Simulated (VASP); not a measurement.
Write the native input for VASP 6.6.1 that does the following.

```yaml
Task: single point
Functional: r2SCAN
Potentials_or_basis: VASP PAW PBE potentials, release 64 (K_sv, Zn, F)
Cutoff: 660 eV
k_mesh: 4 × 4 × 4
Occupations: gaussian, width 0.01 eV
Spin: no spin polarisation
Dipole_correction: no
Further_INCAR_settings: ALGO = Normal; EDIFF = 1e-06; NBANDS = 29
```

Crystal: KZnF3.

```
K Zn F
1.0
     4.04617    0.00000    0.00000
     0.00000    4.04617    0.00000
     0.00000    0.00000    4.04617
K Zn F
1 1 3
Direct
  0.00000 0.00000 0.00000
  0.50000 0.50000 0.50000
  0.50000 0.50000 0.00000
  0.00000 0.50000 0.50000
  0.50000 0.00000 0.50000
```

The input as run:

POSCAR

```
KZnF3
1.0
    4.0461680383      0.0000000000      0.0000000000
    0.0000000000      4.0461680383      0.0000000000
    0.0000000000      0.0000000000      4.0461680383
K Zn F
1 1 3
Direct
    0.0000000000      0.0000000000      0.0000000000
    0.5000000000      0.5000000000      0.5000000000
    0.5000000000      0.5000000000      0.0000000000
    0.0000000000      0.5000000000      0.5000000000
    0.5000000000      0.0000000000      0.5000000000
```

INCAR.step1

```
  PREC = Accurate
  ENCUT = 660
  ISMEAR = 0
  SIGMA = 0.01
  LREAL = F
  LASPH = T
  NELM = 120
  NBANDS = 29
  GGA = PE
  ALGO = Normal
  EDIFF = 1E-5
  LWAVE = T
  LCHARG = F
  GGA_COMPAT = F
```

INCAR.step2

```
  PREC = Accurate
  ENCUT = 660
  EDIFF = 1E-6
  ISMEAR = 0
  SIGMA = 0.01
  LREAL = F
  LASPH = T
  NELM = 120
  ALGO = Normal
  ISIF = 2
  LWAVE = F
  LCHARG = F
  METAGGA = R2SCAN
  LMIXTAU = T
  NBANDS = 29
  ISTART = 1
  GGA_COMPAT = F
```

KPOINTS

```
regular mesh
0
Gamma
  4 4 4
```

Potentials or basis: VASP PAW PBE potentials, release 64 (K_sv, Zn, F).

Run with:

```bash
$ cat potpaw_PBE.64/K_sv/POTCAR potpaw_PBE.64/Zn/POTCAR potpaw_PBE.64/F/POTCAR > POTCAR
$ cp INCAR.step1 INCAR
$ mpirun -np 1 vasp_std > vasp.out
$ cp INCAR.step2 INCAR
$ mpirun -np 1 vasp_std > vasp.out
```

Results of the run:

```
Pressure               : 0.2 GPa
Band gap on the k mesh : 4.59 eV (least direct gap 6.59 eV)
```

Caveat: the PAW data sets were made with another functional, which shifts forces and pressure a little.

It took 2.3 min on 1 thread of AMD EPYC 7R43 64-Core Processor (Zen 3), with other jobs on the host, peak memory 0.2 GiB.
